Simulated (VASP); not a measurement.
Rb4BaSe3:

```
CELL_PARAMETERS angstrom
6.07287 0.00000 0.00000
-3.03644 5.25926 0.00000
0.00000 0.00000 10.92056
ATOMIC_POSITIONS crystal
Rb 0.33333 0.66667 0.72974
Rb 0.66667 0.33333 0.72974
Rb 0.66667 0.33333 0.27026
Rb 0.33333 0.66667 0.27026
Ba 0.00000 0.00000 0.50000
Se 0.33333 0.66667 0.00000
Se 0.66667 0.33333 0.00000
Se 0.00000 0.00000 0.00000
```

The cell was generated, and may not be a known phase.

```yaml
Program: VASP 6.6.1
Task: relaxation of cell and atoms
Functional: PBE
Potentials_or_basis: VASP PAW PBE potentials, release 64 (Rb_sv, Ba_sv, Se)
Cutoff: 500 eV
k_mesh: 2 × 2 × 1
Occupations: gaussian, width 0.15 eV
Spin: no spin polarisation
```

At the start: pressure 2.6 GPa; volume 43.60 Å³/atom.

Q: Where does the relaxation end?

A: Over 8 steps the energy falls by 78.7 meV/atom and the volume is 55.80 Å³/atom (+28.0 %); space group P6/mmm (No. 191, to 0.1 Å) before and after.

The path:
```
step  energy change (eV)  largest force (eV/Å)  pressure (GPa)  volume (Å³)
   1              0.0000                0.1222            2.57       348.79
   2             -0.4100                0.3222            0.78       385.22
   3             -0.4416                0.4505            0.16       405.06
   4             -0.4427                0.4342            0.25       401.92
   5             -0.5077                0.3739            0.14       411.32
   6             -0.6159                0.1739           -0.06       440.16
   7             -0.6232                0.0998           -0.09       449.87
   8             -0.6295                0.0744           -0.02       446.40
```

Final structure:
```
CELL_PARAMETERS angstrom
6.60918 0.00000 0.00000
-3.30459 5.72372 0.00000
0.00000 0.00000 11.80057
ATOMIC_POSITIONS crystal
Rb 0.33333 0.66667 0.73922
Rb 0.66667 0.33333 0.73922
Rb 0.66667 0.33333 0.26078
Rb 0.33333 0.66667 0.26078
Ba 0.00000 0.00000 0.50000
Se 0.33333 0.66667 0.00000
Se 0.66667 0.33333 0.00000
Se 0.00000 0.00000 0.00000
```

Caveat: the k points lie up to 0.55 Å⁻¹ apart in the final cell; the volume moved by over 15 % at a fixed basis, so the end points are rough; the relaxation stopped at a loose force limit of 0.08 eV/Å, so its end isn't a converged minimum.

Run time: the PBE cell relaxation behind this (8 atoms in its input) needed 8.4 min on one MPI rank of Intel Xeon 8481C. The command was `mpirun -np 1 vasp_std > vasp.out`. The host was shared with other jobs.
